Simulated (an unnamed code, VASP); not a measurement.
# Two plane-wave programs on Tl

File INCAR:

```
SYSTEM = Tl
  ALGO = Normal
  EDIFF = 1E-7
  ENCUT = 520
  GGA = PE
  ISIF = 2
  ISMEAR = 0
  LASPH = .True.
  LCHARG = .True.
  LELF = .True.
  LREAL = .False.
  LVHAR = .True.
  LWAVE = .False.
  NBANDS = 40
  NELM = 100
  PREC = Accurate
  SIGMA = 0.1
```

Contents of KPOINTS:

```
k-points
0
Gamma
  12 12 1
  0 0 0
```

Contents of POSCAR:

```
Tl
1.0
    3.6124296590      0.0000000000      0.0000000000
   -1.8062148295      3.1284558541      0.0000000000
    0.0000000000      0.0000000000     19.1305357194
Tl
5
Direct
    0.3333333333      0.6666666667      0.2090898059
    0.6666666667      0.3333333333      0.3545449029
    0.3333333333      0.6666666667      0.5000000000
    0.6666666667      0.3333333333      0.6454550971
    0.3333333333      0.6666666667      0.7909101941
```

Input for the unnamed code:

```yaml
crystal:
  lattice:
    - [3.612429659, 0.0, 0.0]
    - [-1.8062148295, 3.1284558541, 0.0]
    - [0.0, 0.0, 19.1305357194]
  atoms:
    - { symbol: Tl, position: [0.3333333333, 0.6666666667, 0.2090898059] }
    - { symbol: Tl, position: [0.6666666667, 0.3333333333, 0.3545449029] }
    - { symbol: Tl, position: [0.3333333333, 0.6666666667, 0.5] }
    - { symbol: Tl, position: [0.6666666667, 0.3333333333, 0.6454550971] }
    - { symbol: Tl, position: [0.3333333333, 0.6666666667, 0.7909101941] }
basis:
  ecutwfc: 420
kpoints:
  mp_grid: { grid: [12, 12, 1] }
hamiltonian:
  xc: pbe
scf:
  occupations: { method: gaussian, width: 0.1 }
output:
  forces: true
  stress: true
  eigenvalues: true
```

Alike in both runs: task single point; functional PBE; k mesh 12 × 12 × 1; occupations gaussian, width 0.1 eV; no spin polarisation.

|  | VASP | unnamed code |
| --- | --- | --- |
| version | VASP 6.6.1 | unnamed code |
| potentials or method | VASP PAW PBE potentials, release 64 (Tl_d) | scalar-relativistic, plane waves, PAW |
| plane-wave cutoff (eV) | 520 | 420 |
| valence electrons in the cell | 65 | 65 |

```tsv
	VASP	unnamed code	unnamed code less VASP
gap on the k mesh at the Fermi level (eV)	none	none	-
rms of the force components (eV/Å)	0.024	0.024	+0.0001
```

Atom by atom the forces differ by 0.001 eV/Å (rms over components). A gap of «none» marks a metal or a gap that the smearing closes.

Spin-orbit coupling is off throughout.

Run times:

- unnamed code: 6.9 s of wall time on 2 threads of an Arm Neoverse V1, started by `dft run input.yaml --threads 2 --pin off --max-ram 5632MiB --backend cpu --events-out ev --progress --plain --runs-dir out`.

Each run was timed once on a host shared with other jobs, which can slow it. A time includes anything else that the run computed. The unnamed code was a development build. These times show the scale of the cost.
